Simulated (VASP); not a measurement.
# B17N18 (a cell with a defect) in VASP: a series of runs

The runs below take B17N18 (a cell with a defect) through electric field gradients, with PBE.

All numbers are computed with VASP 6.6.1; they aren't measurements. Logs are shortened: lines on timing, memory, paths and dates and some standing lists are left out, and cuts for length are marked.

## Step 1: The cell of the first run

The cell holds a defect, 35 atoms: a = 7.495 Å, b = 7.495 Å, c = 6.636 Å, α = 90.00°, β = 90.00°, γ = 120.00°.

## Step 2: Electric field gradients, PBE, collinear spin (atoms taken out)

INCAR reads:

```
SYSTEM = B17N18
ALGO     = Normal         ! electronic algorithm
EDIFF    = 1E-8           ! SCF threshold, eV
ENCUT    = 520            ! plane-wave cutoff, eV
GGA      = PE             ! functional
ISIF     = 2              ! what is computed and relaxed
ISMEAR   = -1             ! smearing method
ISPIN    = 2              ! spin polarisation
LASPH    = .TRUE.         ! aspherical terms in the spheres
LCHARG   = .FALSE.        ! write CHGCAR
LEFG     = .TRUE.       
LORBIT   = 11             ! projections on sites
LREAL    = Auto         
LUSENCCL = .FALSE.      
LWAVE    = .FALSE.        ! write WAVECAR
MAGMOM   = 0 0 0 0 0 0 0 0 0 0 0 0 0 0 0 0 0 0 0 0 0 0 0 0 0 0 0.5 0.5 0 0 0 0 0.5 0 0 ! initial moments
NBANDS   = 98             ! bands
NELECT   = 142.0        
NELM     = 150            ! most SCF steps
PREC     = Accurate       ! precision mode
SIGMA    = 0.01           ! smearing width, eV
```

KPOINTS reads:

```
k-points
0
G
  3 3 3
  0 0 0
```

POSCAR reads:

```
B17N18
1.0
    7.4947200000      0.0000000000      0.0000000000
   -3.7473600000      6.4906179144      0.0000000000
    0.0000000000      0.0000000000      6.6357000000
B N
17 18
Direct
    0.1111111111      0.5555555556      0.2500000000
    0.1111111111      0.8888888889      0.2500000000
    0.4444444444      0.2222222222      0.2500000000
    0.4444444444      0.5555555556      0.2500000000
    0.4444444444      0.8888888889      0.2500000000
    0.7777777778      0.2222222222      0.2500000000
    0.7777777778      0.5555555556      0.2500000000
    0.7777777778      0.8888888889      0.2500000000
    0.2222222222      0.1111111111      0.7500000000
    0.2222222222      0.4444444444      0.7500000000
    0.2222222222      0.7777777778      0.7500000000
    0.5555555556      0.1111111111      0.7500000000
    0.5555555556      0.4444444444      0.7500000000
    0.5555555556      0.7777777778      0.7500000000
    0.8888888889      0.1111111111      0.7500000000
    0.8888888889      0.4444444444      0.7500000000
    0.8888888889      0.7777777778      0.7500000000
    0.1111111111      0.2222222222      0.7500000000
    0.1111111111      0.5555555556      0.7500000000
    0.1111111111      0.8888888889      0.7500000000
    0.4444444444      0.2222222222      0.7500000000
    0.4444444444      0.5555555556      0.7500000000
    0.4444444444      0.8888888889      0.7500000000
    0.7777777778      0.2222222222      0.7500000000
    0.7777777778      0.5555555556      0.7500000000
    0.7777777778      0.8888888889      0.7500000000
    0.2222222222      0.1111111111      0.2500000000
    0.2222222222      0.4444444444      0.2500000000
    0.2222222222      0.7777777778      0.2500000000
    0.5555555556      0.1111111111      0.2500000000
    0.5555555556      0.4444444444      0.2500000000
    0.5555555556      0.7777777778      0.2500000000
    0.8888888889      0.1111111111      0.2500000000
    0.8888888889      0.4444444444      0.2500000000
    0.8888888889      0.7777777778      0.2500000000
```

Potentials or basis: VASP PAW PBE potentials, release 64 (B, N).

Launch:

```sh
$ cat potpaw_PBE.64/B/POTCAR potpaw_PBE.64/N/POTCAR > POTCAR
$ mpirun -np 1 vasp_std > vasp.out
```

OUTCAR:

```text
SYSTEM = B17N18
   EDIFF = 1E-8
   ENCUT = 520
   GGA = PE
   ISIF = 2
   ISMEAR = -1
   ISPIN = 2
   LASPH = .TRUE.
   LORBIT = 11
   LREAL = Auto
   NELECT = 142.0
   NELM = 150
   PREC = Accurate

 ion  position               nearest neighbor table
   1  0.111  0.556  0.250-  34 1.44  29 1.44  28 1.44
   2  0.111  0.889  0.250-  29 1.44  35 1.44  27 1.44
   3  0.444  0.222  0.250-  27 1.44  31 1.44  30 1.44
   4  0.444  0.556  0.250-  28 1.44  32 1.44  31 1.44
   5  0.444  0.889  0.250-  29 1.44  30 1.44  32 1.44
   6  0.778  0.222  0.250-  30 1.44  33 1.44  34 1.44
[... 18 lines left out ...]
  25  0.778  0.556  0.750-  13 1.44  17 1.44  16 1.44
  26  0.778  0.889  0.750-  14 1.44  17 1.44  15 1.44
  27  0.222  0.111  0.250-   3 1.44   2 1.44
  28  0.222  0.444  0.250-   4 1.44   1 1.44
  29  0.222  0.778  0.250-   5 1.44   2 1.44   1 1.44
  30  0.556  0.111  0.250-   6 1.44   5 1.44   3 1.44
  31  0.556  0.444  0.250-   7 1.44   3 1.44   4 1.44
  32  0.556  0.778  0.250-   8 1.44   4 1.44   5 1.44
  33  0.889  0.111  0.250-   6 1.44   8 1.44
  34  0.889  0.444  0.250-   1 1.44   6 1.44   7 1.44
  35  0.889  0.778  0.250-   2 1.44   8 1.44   7 1.44

  LATTYP: Found a hexagonal cell.
 ALAT       =     7.4947200000
 C/A-ratio  =     0.8853833099

  Lattice vectors:

 A1 = (   7.4947200000,   0.0000000000,   0.0000000000)
 A2 = (  -3.7473600000,   6.4906179144,   0.0000000000)
 A3 = (   0.0000000000,   0.0000000000,   6.6357000000)

Analysis of symmetry for initial positions (statically):
=====================================================================
 Subroutine PRICEL returns:
 Original cell was already a primitive cell.

 Routine SETGRP: Setting up the symmetry group for a
 hexagonal supercell.

 Subroutine GETGRP returns: Found 12 space group operations
 (whereof  2 operations were pure point group operations)
 out of a pool of 24 trial point group operations.

The static configuration has the point symmetry C_1h.
 The point group associated with its full space group is D_3h.

Analysis of symmetry for dynamics (positions and initial velocities):
=====================================================================
 Subroutine PRICEL returns:
 Original cell was already a primitive cell.

 Routine SETGRP: Setting up the symmetry group for a
 hexagonal supercell.

 Subroutine GETGRP returns: Found 12 space group operations
 (whereof  2 operations were pure point group operations)
 out of a pool of 24 trial point group operations.

The dynamic configuration has the point symmetry C_1h.
 The point group associated with its full space group is D_3h.

Analysis of structural, dynamic, and magnetic symmetry:
=====================================================================
 Subroutine PRICEL returns:
 Original cell was already a primitive cell.

 Routine SETGRP: Setting up the symmetry group for a
 hexagonal supercell.

 Subroutine GETGRP returns: Found 12 space group operations
 (whereof  2 operations were pure point group operations)
 out of a pool of 24 trial point group operations.

The overall configuration has the point symmetry C_1h.
 The point group associated with its full space group is D_3h.

 Subroutine INISYM returns: Found 12 space group operations
 (whereof  2 operations are pure point group operations),
 and found     1 'primitive' translations

----------------------------------------------------------------------------------------

                                     Primitive cell

  volume of cell :     322.7960

  direct lattice vectors                    reciprocal lattice vectors
     7.494720000  0.000000000  0.000000000     0.133427266  0.077034268 -0.000000000
    -3.747360000  6.490617914  0.000000000     0.000000000  0.154068536  0.000000000
     0.000000000  0.000000000  6.635700000     0.000000000 -0.000000000  0.150700002

  length of vectors
     7.494720000  7.494720000  6.635700000     0.154068536  0.154068536  0.150700002
[... 170 lines left out ...]
  ext. energy  EPLUGINS =         0.00000000
  ---------------------------------------------------
  free energy    TOTEN  =      -297.03657639 eV

  energy without entropy =     -297.03657639  energy(sigma->0) =     -297.03657639

 E-fermi :   3.0631     XC(G=0): -10.0329

 val. band max:        2.7946973956   @ k =   0.0000   0.0000   0.0000
 cond. band min:       3.5295247438   @ k =   0.3333   0.3333   0.0000
 fundamental gap:      0.7348273482
 Fermi energy:         3.0631343065

 spin component 1

 k-point     1 :       0.0000    0.0000    0.0000
  band No.  band energies     occupation
      1     -16.0861      1.00000
      2     -15.2300      1.00000
      3     -14.1976      1.00000
      4     -14.1387      1.00000
      5     -14.1387      1.00000
      6     -14.1107      1.00000
[... 505 lines left out ...]
     82       8.8028      0.00000
     83       9.0308      0.00000
 Fermi energy:         3.0631343065

 spin component 2

 k-point     1 :       0.0000    0.0000    0.0000
  band No.  band energies     occupation
      1     -16.0841      1.00000
      2     -15.1352      1.00000
      3     -14.1971      1.00000
      4     -14.1371      1.00000
      5     -14.1371      1.00000
      6     -14.1102      1.00000
[... 505 lines left out ...]
     82       8.7976      0.00000
     83       9.1612      0.00000
 [bands above 83 left out]

------------------------ aborting loop because EDIFF is reached ----------------------------------------

  FORCE on cell =-STRESS in cart. coord.  units (eV):
  Direction    XX          YY          ZZ          XY          YZ          ZX
  --------------------------------------------------------------------------------------
  -------------------------------------------------------------------------------------
  Total       16.7714171     16.7714171     12.6756676      0.0000000      0.0000000      0.0000000
  in kB       83.2438469     83.2438469     62.9148585      0.0000000      0.0000000      0.0000000
  external PRESSURE =      76.4675175 kB  Pullay stress =       0.0000000 kB

 VOLUME and BASIS-vectors are now :
 -----------------------------------------------------------------------------
  energy-cutoff  :      520.00
  volume of cell :      322.80
      direct lattice vectors                 reciprocal lattice vectors
     7.494720000  0.000000000  0.000000000     0.133427266  0.077034268 -0.000000000
    -3.747360000  6.490617914  0.000000000     0.000000000  0.154068536  0.000000000
     0.000000000  0.000000000  6.635700000     0.000000000 -0.000000000  0.150700002

 POSITION                                       TOTAL-FORCE (eV/Angst)
 -----------------------------------------------------------------------------------
     -1.24912      3.60590      1.65892         0.905641     -1.653568      0.000000
     -2.49824      5.76944      1.65892        -0.979211      1.611092     -0.000000
      2.49824      1.44236      1.65892        -1.884852      0.042476     -0.000000
      1.24912      3.60590      1.65892        -0.905641     -1.653568      0.000000
     -0.00000      5.76944      1.65892        -0.000000      0.000000     -0.000000
      4.99648      1.44236      1.65892         1.884852      0.042476     -0.000000
[... 27 lines left out ...]
      4.99648      2.88472      1.65892        -0.638909      0.368874      0.000000
      3.74736      5.04826      1.65892        -0.000000     -0.737749      0.000000
 -----------------------------------------------------------------------------------
    total drift:                                0.000004      0.000003     -0.000000

  FREE ENERGIE OF THE ION-ELECTRON SYSTEM (eV)
  ---------------------------------------------------
  free  energy   TOTEN  =      -297.0365763898 eV

  energy  without entropy=     -297.0365763898  energy(sigma->0) =     -297.03657639

 Electric field gradients (V/A^2)
---------------------------------------------------------------------
 ion       V_xx      V_yy      V_zz      V_xy      V_xz      V_yz
---------------------------------------------------------------------
   1     -17.742   -14.814    32.556     0.259    -0.000    -0.000
   2     -15.322   -17.234    32.556    -1.138    -0.000     0.000
   3     -15.770   -16.786    32.556    -1.397     0.000    -0.000
   4     -17.742   -14.814    32.556    -0.259     0.000    -0.000
   5     -16.619   -16.619    33.238    -0.000     0.000     0.000
   6     -15.770   -16.786    32.556     1.397     0.000    -0.000
[... 27 lines left out ...]
  34      -1.458     1.040     0.418     2.165     0.000     0.000
  35       2.291    -2.710     0.419    -0.000     0.000     0.000
---------------------------------------------------------------------

 Electric field gradients after diagonalization (V/A^2)
 (convention: |V_zz| > |V_xx| > |V_yy|)
----------------------------------------------------------------------
 ion       V_xx      V_yy      V_zz     asymmetry (V_yy - V_xx)/ V_zz
----------------------------------------------------------------------
   1     -17.765   -14.791    32.556       0.091
   2     -17.765   -14.791    32.556       0.091
   3     -17.765   -14.791    32.556       0.091
   4     -17.765   -14.791    32.556       0.091
   5     -16.619   -16.619    33.238       0.000
   6     -17.765   -14.792    32.556       0.091
[... 27 lines left out ...]
  34       2.290     0.418    -2.708       0.691
  35       2.291     0.419    -2.710       0.691
----------------------------------------------------------------------

           NMR quadrupolar parameters

 Cq : quadrupolar parameter    Cq=e*Q*V_zz/h
 eta: asymmetry parameters     (V_yy - V_xx)/ V_zz
 Q  : nuclear electric quadrupole moment in mb (millibarn)
----------------------------------------------------------------------
 ion       Cq(MHz)       eta       Q (mb)
----------------------------------------------------------------------
   1       0.079       0.091       1.000
   2       0.079       0.091       1.000
   3       0.079       0.091       1.000
   4       0.079       0.091       1.000
   5       0.080       0.000       1.000
   6       0.079       0.091       1.000
[... 27 lines left out ...]
  34      -0.007       0.691       1.000
  35      -0.007       0.691       1.000
----------------------------------------------------------------------

 total charge

# of ion       s       p       d       tot
------------------------------------------
    1        0.748   1.446   0.000   2.194
    2        0.748   1.446   0.000   2.194
    3        0.748   1.446   0.000   2.194
    4        0.748   1.446   0.000   2.194
    5        0.749   1.451   0.000   2.200
    6        0.748   1.446   0.000   2.194
[... 27 lines left out ...]
   34        1.229   2.808   0.000   4.038
   35        1.229   2.808   0.000   4.038
--------------------------------------------------
tot         34.873  74.338   0.000 109.211

 magnetization (x)

# of ion       s       p       d       tot
------------------------------------------
    1        0.003   0.009   0.000   0.013
    2        0.003   0.009   0.000   0.013
    3        0.003   0.009   0.000   0.013
    4        0.003   0.009   0.000   0.013
    5       -0.001  -0.005   0.000  -0.005
    6        0.003   0.009   0.000   0.013
[... 27 lines left out ...]
   34        0.000   0.008   0.000   0.008
   35        0.000   0.008   0.000   0.008
--------------------------------------------------
tot          0.193   1.399   0.000   1.592
```

Run time: 2.8 min. Hardware: 1 × NVIDIA H100 80GB with 1 thread of AMD EPYC 7R13 (Zen 3), shared host; peak memory 1.5 GiB.

Results:

* Free energy: -297.0366 eV
* Largest force: 2.076 eV/Å
* Net moment: 2.00 μB per cell
* Site moments: B +0.01, -0.01, -0.00, +0.00 (each value once); N -0.00, +0.46, +0.04, +0.01 (each value once) μB
* Largest electric field gradient by atom: B +32.6, +33.2, +34.7, +35.3, +34.9, +34.8 (each value once); N -3.0, +0.9, -0.3, +0.8, +0.1, +41.7, +4.3, -2.7 (each value once) V/Å²
* Valence electrons inside the program's atomic spheres: B 2.19, 2.20, 2.21, 2.18 (each value once); N 4.04, 3.80, 4.03 (each value once)

Forces in eV/Å, atoms in the order of the input:
```
B    0.906 -1.654  0.000
B   -0.979  1.611  0.000
B   -1.885  0.042  0.000
B   -0.906 -1.654  0.000
B    0.000  0.000  0.000
B    1.885  0.042  0.000
B    0.000  0.000  0.000
B    0.979  1.611  0.000
B   -0.280  0.162  0.000
B    0.000 -0.323  0.000
B   -0.092 -0.053  0.000
B    0.000  0.106  0.000
B   -0.094 -0.054  0.000
B    0.092 -0.053  0.000
B    0.280  0.162  0.000
B    0.094 -0.054  0.000
B    0.000  0.108  0.000
N    0.000  0.000  0.000
N   -0.082  0.101  0.000
N    0.046 -0.121  0.000
N    0.128  0.021  0.000
N    0.082  0.101  0.000
N    0.000  0.000  0.000
N   -0.128  0.021  0.000
N    0.000  0.000  0.000
N   -0.046 -0.121  0.000
N    1.797 -1.038  0.000
N    0.000  2.076  0.000
N    0.451  0.260  0.000
N    0.000 -0.520  0.000
N    0.639  0.369  0.000
N   -0.451  0.260  0.000
N   -1.797 -1.038  0.000
N   -0.639  0.369  0.000
N    0.000 -0.738  0.000
```

Levels at points of the mesh, in eV from the Fermi level:
Spin up:
```tsv
k point	band 68	band 69	band 70	band 71	band 72	band 73	band 74	band 75	band 76	band 77
(0.00, 0.00, 0.00)	-1.29	-0.60	-0.60	-0.27	-0.27	3.52	3.52	4.14	4.23	4.70
```
Spin down:
```
           k point  band 67  band 68  band 69  band 70  band 71  band 72  band 73  band 74
(0.00, 0.00, 0.00)    -1.45    -1.05    -0.38    -0.38     1.44     1.44     3.53     3.53
```

Electric field gradients, principal values (V/Å²):
| atom | least | middle | greatest (by size) |
| --- | --- | --- | --- |
| 1 B | -14.791 | -17.765 | 32.556 |
| 2 B | -14.791 | -17.765 | 32.556 |
| 3 B | -14.791 | -17.765 | 32.556 |
| 4 B | -14.791 | -17.765 | 32.556 |
| 5 B | -16.619 | -16.619 | 33.238 |
| 6 B | -14.792 | -17.765 | 32.556 |
| 7 B | -17.333 | -17.333 | 34.666 |
| 8 B | -14.791 | -17.765 | 32.556 |
| 9 B | -17.136 | -18.122 | 35.259 |
| 10 B | -17.136 | -18.122 | 35.259 |
| 11 B | -17.278 | -17.606 | 34.884 |
| 12 B | -17.278 | -17.606 | 34.884 |
| 13 B | -17.233 | -17.538 | 34.771 |
| 14 B | -17.278 | -17.606 | 34.884 |
| 15 B | -17.136 | -18.122 | 35.259 |
| 16 B | -17.233 | -17.538 | 34.771 |
| 17 B | -17.233 | -17.538 | 34.771 |
| 18 N | 1.501 | 1.504 | -3.005 |
| 19 N | -0.368 | -0.483 | 0.851 |
| 20 N | -0.368 | -0.484 | 0.851 |
| 21 N | -0.369 | -0.482 | 0.851 |
| 22 N | -0.370 | -0.482 | 0.852 |
| 23 N | 0.144 | 0.145 | -0.288 |
| 24 N | -0.367 | -0.481 | 0.848 |
| 25 N | -0.042 | -0.046 | 0.087 |
| 26 N | -0.369 | -0.483 | 0.851 |
| 27 N | -19.671 | -22.005 | 41.676 |
| 28 N | -19.670 | -22.005 | 41.674 |
| 29 N | -1.442 | -2.820 | 4.262 |
| 30 N | -1.440 | -2.821 | 4.261 |
| 31 N | 0.419 | 2.291 | -2.710 |
| 32 N | -1.439 | -2.820 | 4.259 |
| 33 N | -19.670 | -22.007 | 41.676 |
| 34 N | 0.418 | 2.290 | -2.708 |
| 35 N | 0.419 | 2.291 | -2.710 |

Caveat: the cell carries a net charge on a neutralising background, which shifts energy and pressure; the cell differs from its parent crystal (atoms taken out); the cell is charged against a uniform background, so pressure and absolute levels hang on convention; without QUAD_EFG the Cq values of the log hold for a quadrupole moment of 1 mb, not for the nuclei.

[end of part 1 of 2]
